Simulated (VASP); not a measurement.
Runs of VASP 6.6.1 on Ge. The structure is that of space group Fd-3m (No. 227), or close to it. The cells are those of the table. 

```csv
task,cell,gap on the mesh (eV),pressure (GPa)
relaxation of cell and atoms,"relaxed from a = 4.001 Å, angles 60.0°, 2 atoms",none,0.0
single point,"a = 3.906 Å, angles 60.0°, 2 atoms",0.41,9.9
single point,"a = 3.725 Å, angles 60.0°, 2 atoms",0.33,(b)
relaxation of cell and atoms,"relaxed to 10 GPa from a = 4.001 Å, angles 60.0°, 2 atoms",(a),10.1
single point,"a = 4.075 Å, angles 60.0°, 2 atoms",none,-0.1
```

Alike in all rows: level PBE; potentials or basis VASP PAW PBE potentials, release 64 (Ge_d); no spin polarisation; k mesh 6 × 6 × 6; cutoff (eV) 500; smearing gaussian 0.01 eV.

**Question.** Estimate the missing entries.

**Answer.** (a) 0.42; (b) 29.7.

Caveats: semilocal functionals underestimate gaps, and a narrow one can read as zero (at least some runs); the cell stands under pressure (at least some runs); the cell is relaxed towards a set pressure, so the run minimises the enthalpy, not the energy (at least some runs).

A k mesh can miss the band edges, and the runs leave out spin-orbit coupling on Ge.

A gap of «none» marks levels without a gap at the run's occupations.

Wall times with 2 atoms in the input: PBE single point (3 runs), 11 to 13 s each; PBE cell relaxation (2 runs), 42 to 64 s each. They ran on one MPI rank of Intel Xeon (Emerald Rapids) or Intel Xeon 8481C. Launch command: `mpirun -np 1 vasp_std > vasp.out`. This isn't a like-for-like benchmark. The hosts were shared with other jobs.
